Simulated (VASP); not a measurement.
# Ge (Fd-3m) in VASP: notebook

The runs below take Ge through single point, with LDA.

Program: VASP 6.6.1. These are calculated values, not measurements. Logs are shortened: lines on timing, memory, paths and dates and some standing lists are left out, and cuts for length are marked.

## (1) The cell of the first run

The structure is cubic, space group Fd-3m (No. 227). The conventional cell has a = 5.621 Å, b = 5.621 Å, c = 5.621 Å, α = 90.00°, β = 90.00°, γ = 90.00°. Within 3.2 Å of Ge (site symmetry -43m) lie 4 Ge at 2.43 Å.

## (2) Single point, LDA

INCAR reads:

```
SYSTEM = Ge
PREC = Accurate ; ENCUT = 520
EDIFF = 1E-6 ; ISMEAR = 0
SIGMA = 0.1 ; LREAL = .False.
LASPH = .True. ; NELM = 60
ALGO = Normal ; ISIF = 2
LWAVE = .False. ; LCHARG = .False.
GGA = CA ; NBANDS = 51
ISYM = 0
```

KPOINTS reads:

```
regular mesh
0
Gamma
  7 4 12
  0 0 0
```

POSCAR reads:

```
Ge
1.0
    5.6214484582      0.0000000000      0.0000000000
   -2.8107242291      8.4321726873      0.0000000000
   -2.8107242291      0.0000000000      2.8107242291
Ge
6
Direct
    0.3333333333      0.6666666667      0.0000000000
    0.0000000000      0.0000000000      0.0000000000
    0.6666666667      0.3333333333      0.0000000000
    0.7500000000      0.5000000000      0.5000000000
    0.4166666667      0.8333333333      0.5000000000
    0.0833333333      0.1666666667      0.5000000000
```

Potentials or basis: VASP PAW LDA potentials, release 64 (Ge_d).

Started as:

```console
cat potpaw_LDA.64/Ge_d/POTCAR > POTCAR
mpirun -np 1 vasp_std > vasp.out
```

OUTCAR:

```text
SYSTEM = Ge
   PREC = Accurate
   ENCUT = 520
   EDIFF = 1E-6
   ISMEAR = 0
   LREAL = .False.
   LASPH = .True.
   NELM = 60
   ISIF = 2
   GGA = CA
   ISYM = 0

 ion  position               nearest neighbor table
   1  0.333  0.667  0.000-   5 2.43   5 2.43   4 2.43   4 2.43
   2  0.000  0.000  0.000-   6 2.43   5 2.43   5 2.43   6 2.43
   3  0.667  0.333  0.000-   6 2.43   4 2.43   6 2.43   4 2.43
   4  0.750  0.500  0.500-   1 2.43   3 2.43   1 2.43   3 2.43
   5  0.417  0.833  0.500-   1 2.43   1 2.43   2 2.43   2 2.43
   6  0.083  0.167  0.500-   3 2.43   2 2.43   3 2.43   2 2.43

IMPORTANT INFORMATION: All symmetrisations will be switched off!
NOSYMM: (Re-)initialisation of all symmetry stuff for point group C_1.

----------------------------------------------------------------------------------------

                                     Primitive cell

  volume of cell :     133.2312

  direct lattice vectors                    reciprocal lattice vectors
     5.621448458  0.000000000  0.000000000     0.177890095  0.059296698  0.177890095
    -2.810724229  8.432172687  0.000000000     0.000000000  0.118593397  0.000000000
    -2.810724229  0.000000000  2.810724229     0.000000000  0.000000000  0.355780190

  length of vectors
     5.621448458  8.888290439  3.974964325     0.258468316  0.118593397  0.355780190

  position of ions in fractional coordinates (direct lattice)
     0.333333333  0.666666667  0.000000000
     0.000000000  0.000000000  0.000000000
     0.666666667  0.333333333  0.000000000
     0.750000000  0.500000000  0.500000000
     0.416666667  0.833333333  0.500000000
     0.083333333  0.166666667  0.500000000

  ion indices of the primitive-cell ions
   primitive index   ion index
                 1           1
                 2           2
                 3           3
                 4           4
                 5           5
                 6           6

----------------------------------------------------------------------------------------

 KPOINTS: regular mesh

Automatic generation of k-mesh.
 Grid dimensions read from file:
 generate k-points for:    7    4   12

 Generating k-lattice:

  Cartesian coordinates                     Fractional coordinates (reciprocal lattice)
     0.025412871  0.008470957  0.025412871     0.142857143  0.000000000  0.000000000
     0.000000000  0.029648349  0.000000000     0.000000000  0.250000000  0.000000000
     0.000000000  0.000000000  0.029648349     0.000000000  0.000000000  0.083333333

  Length of vectors
     0.036924045  0.029648349  0.029648349

  Shift w.r.t. Gamma in fractional coordinates (k-lattice)
     0.000000000  0.000000000  0.000000000

 -----------------------------------------------------------------------------
|                                                                             |
|           W    W    AA    RRRRR   N    N  II  N    N   GGGG   !!!           |
|           W    W   A  A   R    R  NN   N  II  NN   N  G    G  !!!           |
|           W    W  A    A  R    R  N N  N  II  N N  N  G       !!!           |
|           W WW W  AAAAAA  RRRRR   N  N N  II  N  N N  G  GGG   !            |
|           WW  WW  A    A  R   R   N   NN  II  N   NN  G    G                |
|           W    W  A    A  R    R  N    N  II  N    N   GGGG   !!!           |
|                                                                             |
|     Your reciprocal lattice and k-lattice belong to different lattice       |
|     classes:                                                                |
|                                                                             |
|        The reciprocal lattice is body-centered tetragonal,                  |
|        whereas your k-lattice is triclinic.                                 |
|                                                                             |
|     Results are often still useful ...                                      |
|                                                                             |
 -----------------------------------------------------------------------------

 WARNING: IBZKPT: internal override: KBLOWUP is changed to .FALSE.
      ... skipping the blow-up phase ...

 Subroutine IBZKPT returns following result:
 ===========================================

 Found    170 irreducible k-points:

 Following reciprocal coordinates:
            Coordinates               Weight
  0.000000  0.000000  0.000000      1.000000
  0.142857 -0.000000  0.000000      2.000000
  0.285714 -0.000000  0.000000      2.000000
  0.428571 -0.000000  0.000000      2.000000
  0.000000  0.250000  0.000000      2.000000
  0.142857  0.250000  0.000000      2.000000
[... 16 lines left out ...]
  0.000000  0.250000  0.083333      2.000000
  0.142857  0.250000  0.083333      2.000000
 [... further k-points ...]
   k-points           NKPTS =    170   k-points in BZ     NKDIM =    170   number of bands    NBANDS=     51
   number of dos      NEDOS =    301   number of ions     NIONS =      6
   total plane-waves  NPLWV =  88200
   dimension x,y,z NGX =    42 NGY =   70 NGZ =   30
   dimension x,y,z NGXF=    84 NGYF=  140 NGZF=   60
   ions per type =               6
   NGX,Y,Z   is equivalent  to a cutoff of  12.42, 13.09, 12.55 a.u.
   NGXF,Y,Z  is equivalent  to a cutoff of  24.84, 26.19, 25.09 a.u.
 SYSTEM =  Ge
   PREC   = accura    normal or accurate (medium, high low for compatibility)
   ISTART =      0    job   : 0-new  1-cont  2-samecut
   ICHARG =      2    charge: 1-file 2-atom 10-const
   ISPIN  =      1    spin polarized calculation?
   LNONCOLLINEAR =      F non collinear calculations
   LSORBIT =      F    spin-orbit coupling
   LASPH  =      T    aspherical Exc in radial PAW
   ENCUT  =  520.0 eV  38.22 Ry    6.18 a.u.  10.45 16.53  7.39*2*pi/ulx,y,z
   NELM   =     60;   NELMIN=  2; NELMDL= -5     # of ELM steps
   EDIFF  = 0.1E-05   stopping-criterion for ELM
   LREAL  =      F    real-space projection
   EDIFFG = 0.1E-04   stopping-criterion for IOM
   NSW    =      0    number of steps for IOM
   IBRION =     -1    ionic relax: 0-MD 1-quasi-New 2-CG
   NFREE  =      0    steps in history (QN), initial steepest desc. (CG)
   ISIF   =      2    stress and relaxation
   ISYM   =      0    0-nonsym 1-usesym 2-fastsym
   POTIM  = 0.5000    time-step for ionic-motion
   TEBEG  =    0.0;   TEEND  =   0.0 temperature during run
   PSTRESS=    0.0 pullay stress
   NELECT =      84.0000    total number of electrons
   NUPDOWN=      -1.0000    fix difference up-down
   EMIN   =  10.00;   EMAX   =-10.00  energy-range for DOS
   EFERMI =   0.00;   METHOD = LEGACY
   ISMEAR =     0;   SIGMA  =   0.10  broadening in eV -4-tet -1-fermi 0-gaus
   EFERMI_NEDOS =   21; number of points for ismear=-14 and -15
   IALGO  =     38    algorithm
   IMIX   =      4    mixing-type and parameters
     AMIX     =   0.40;   BMIX     =  1.00
     AMIX_MAG =   1.60;   BMIX_MAG =  1.00
  volume/ion in A,a.u.               =      22.21       149.85
  Fermi-wavevector in a.u.,A,eV,Ry     =   1.403781  2.652761 26.811645  1.970600
  Thomas-Fermi vector in A             =   2.526408
   LORBIT       =      0    0 simple, 1 ext, 2 COOP (PROOUT), +10 PAW based schemes
   GGA     = CA    functional components
   LHFCALC =     F    Hartree Fock is set to
   AEXX    =    0.0000 exact exchange contribution
   IVDW    =     0    specifies the selected vdW correction
   LEPSILON=     F    determine dielectric tensor
   LRPA    =     F    only Hartree local field effects (RPA)
 non-spin polarized calculation
 Gauss-broadening in eV      SIGMA  =   0.10
  energy-cutoff  :      520.00
  volume of cell :      133.23
 maximum number of plane-waves:      3679
 NGX is ok and might be reduce to    42

 number of electron      83.9999986 magnetization

 Free energy of the ion-electron system (eV)
  ---------------------------------------------------
  ext. energy  EPLUGINS =         0.00000000
  ---------------------------------------------------
  free energy    TOTEN  =       -31.17526308 eV

  energy without entropy =      -31.17471545  energy(sigma->0) =      -31.17498926

 E-fermi :   4.9707     XC(G=0): -10.3801

 val. band max:        4.9468749212   @ k =   0.0000   0.0000   0.0000
 cond. band min:       5.1617375752   @ k =   0.4286   0.5000   0.0000
 fundamental gap:      0.2148626540
 Fermi energy:         4.9707013749

 k-point     1 :       0.0000    0.0000    0.0000
  band No.  band energies     occupation
      1     -20.0813      2.00000
      2     -20.0812      2.00000
      3     -20.0811      2.00000
      4     -20.0809      2.00000
      5     -20.0537      2.00000
      6     -20.0536      2.00000
[... 43 lines left out ...]
     50       7.4493      0.00000
     51      11.1695      0.00000

 k-point     2 :       0.1429   -0.0000    0.0000
  band No.  band energies     occupation
      1     -20.0935      2.00000
      2     -20.0894      2.00000
      3     -20.0835      2.00000
      4     -20.0795      2.00000
      5     -20.0634      2.00000
      6     -20.0589      2.00000
[... 43 lines left out ...]
     50       8.4914      0.00000
     51      10.4421      0.00000

 k-point     3 :       0.2857   -0.0000    0.0000
  band No.  band energies     occupation
      1     -20.1026      2.00000
      2     -20.0917      2.00000
      3     -20.0860      2.00000
      4     -20.0790      2.00000
      5     -20.0765      2.00000
      6     -20.0705      2.00000
[... 43 lines left out ...]
     50       9.7888      0.00000
     51      10.0712      0.00000
[... 1027 lines left out ...]
 k-point    23 :       0.0000    0.2500    0.0833
  band No.  band energies     occupation
      1     -20.0915      2.00000
      2     -20.0913      2.00000
      3     -20.0802      2.00000
      4     -20.0766      2.00000
      5     -20.0658      2.00000
      6     -20.0593      2.00000
[... 43 lines left out ...]
     50       8.8044      0.00000
     51       9.8616      0.00000

 k-point    24 :       0.1429    0.2500    0.0833
  band No.  band energies     occupation
      1     -20.1045      2.00000
      2     -20.0923      2.00000
      3     -20.0847      2.00000
      4     -20.0785      2.00000
      5     -20.0750      2.00000
      6     -20.0689      2.00000
[... 43 lines left out ...]
     50       9.4986      0.00000
     51      10.0226      0.00000

 [... further k-points ...]

------------------------ aborting loop because EDIFF is reached ----------------------------------------

  FORCE on cell =-STRESS in cart. coord.  units (eV):
  Direction    XX          YY          ZZ          XY          YZ          ZX
  --------------------------------------------------------------------------------------
  -------------------------------------------------------------------------------------
  Total        0.0464548      0.0450885      0.0516388      0.0025224      0.0003118      0.0050255
  in kB        0.5586437      0.5422138      0.6209841      0.0303330      0.0037493      0.0604344
  external PRESSURE =       0.5739472 kB  Pullay stress =       0.0000000 kB

 VOLUME and BASIS-vectors are now :
 -----------------------------------------------------------------------------
  energy-cutoff  :      520.00
  volume of cell :      133.23
      direct lattice vectors                 reciprocal lattice vectors
     5.621448458  0.000000000  0.000000000     0.177890095  0.059296698  0.177890095
    -2.810724229  8.432172687  0.000000000     0.000000000  0.118593397  0.000000000
    -2.810724229  0.000000000  2.810724229     0.000000000  0.000000000  0.355780190

 POSITION                                       TOTAL-FORCE (eV/Angst)
 -----------------------------------------------------------------------------------
     -0.00000      5.62145      0.00000        -0.000402      0.001427     -0.000257
      0.00000      0.00000      0.00000        -0.000155      0.001266     -0.000250
      2.81072      2.81072      0.00000         0.000119      0.001141     -0.000235
      1.40536      4.21609      1.40536         0.000150     -0.001285      0.000249
     -1.40536      7.02681      1.40536         0.000403     -0.001450      0.000258
     -1.40536      1.40536      1.40536        -0.000116     -0.001098      0.000235
 -----------------------------------------------------------------------------------
    total drift:                               -0.000002     -0.000034     -0.000007

  FREE ENERGIE OF THE ION-ELECTRON SYSTEM (eV)
  ---------------------------------------------------
  free  energy   TOTEN  =       -31.1752630780 eV

  energy  without entropy=      -31.1747154499  energy(sigma->0) =      -31.17498926
```

Wall time 19 min (1 thread of Intel Xeon Platinum 8259CL at 2.50GHz (Skylake/Cascade Lake), shared host); peak memory 0.78 GiB.

What came out:

| Item | Value |
| --- | --- |
| Free energy | -31.1753 eV |
| Pressure | 0.1 GPa |
| Band gap on the k mesh | 0.03 eV |

Levels at points of the mesh, in eV from the valence-band top:
```
           k point  band 38  band 39  band 40  band 41  band 42  band 43  band 44  band 45  band 46  band 47
(0.00, 0.00, 0.00)    -2.67    -2.66     0.00     0.00     0.00     0.03     0.56     0.56     1.88     1.88
(0.00, 0.50, 0.00)    -3.14    -1.32    -1.32    -1.32    -1.32     0.64     0.64     1.51     1.51     2.75
(0.00, 0.00, 0.50)    -3.83    -3.83    -3.83    -3.14    -3.14     0.64     0.64     2.64     2.64     2.64
(0.00, 0.50, 0.50)    -3.83    -3.83    -3.83    -3.14    -3.14     0.64     0.64     2.64     2.64     2.64
```

Caveat: the smearing spreads over this small gap. A k mesh can miss the band edges.

(Continued in part 2 of 2.)

The gap in the log of VASP goes by the Fermi energy; the results here count the filled bands.